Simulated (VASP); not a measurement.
Write the native input for VASP 6.6.1 that does the following.

| Item | Value |
| --- | --- |
| Task | single point |
| Functional | PBEsol |
| Potentials or basis | VASP PAW PBE potentials, release 64 (Co, W_sv) |
| Cutoff | 520 eV |
| k mesh | 12 × 12 × 12 |
| Occupations | gaussian, width 0.15 eV |
| Spin | no spin polarisation |
| Dipole correction | no |
| Further INCAR settings | ALGO = Fast; EDIFF = 1e-06; NBANDS = 34 |

The structure of CoW3 lies in POSCAR:

```
CoW3
1.0
    3.8582449768      0.0000000000      0.0000000000
    0.0000000000      3.8582449768      0.0000000000
    0.0000000000      0.0000000000      3.9547011012
Co W
1 3
Direct
    0.0000000000      0.0000000000      0.0000000000
    0.0000000000      0.5000000000      0.5000000000
    0.5000000000      0.0000000000      0.5000000000
    0.5000000000      0.5000000000      0.0000000000
```

This cell differs from its parent crystal: strain +0.000 along x and y, +0.025 along z.

One way to write it, as run:

INCAR

```
SYSTEM = CoW3
PREC     = Accurate       ! precision mode
ENCUT    = 520            ! plane-wave cutoff, eV
EDIFF    = 1E-6           ! SCF threshold, eV
ISMEAR   = 0              ! smearing method
SIGMA    = 0.15           ! smearing width, eV
LREAL    = .FALSE.        ! projectors in reciprocal space
LASPH    = .TRUE.         ! aspherical terms in the spheres
NELM     = 60             ! most SCF steps
ALGO     = Fast           ! electronic algorithm
ISIF     = 2              ! what is computed and relaxed
LWAVE    = .FALSE.        ! write WAVECAR
LCHARG   = .FALSE.        ! write CHGCAR
GGA      = PS             ! functional
NBANDS   = 34             ! bands
```

KPOINTS

```
regular mesh
0
G
  12 12 12
  0 0 0
```

Potentials or basis: VASP PAW PBE potentials, release 64 (Co, W_sv).

Run with:

```console
$ cat potpaw_PBE.64/Co/POTCAR potpaw_PBE.64/W_sv/POTCAR > POTCAR
$ mpirun -np 1 vasp_std > vasp.out
```

It gave:

```yaml
Pressure: -6.4 GPa
Band_gap_on_the_k_mesh: zero (an odd number of electrons rules out a gap without spin polarisation)
```

Caveat: the cell differs from its parent crystal (strain +0.000 along x and y, +0.025 along z); the cell stands under tension; the PAW data sets were made with another functional, which shifts forces and pressure a little; spin-orbit coupling is left out, which moves the levels of the heavy elements; the run has no spin polarisation.

It took 3.9 min on 1 thread of Intel(R) Xeon(R) 6975P-C (Granite Rapids), on a shared host, peak memory 0.41 GiB.
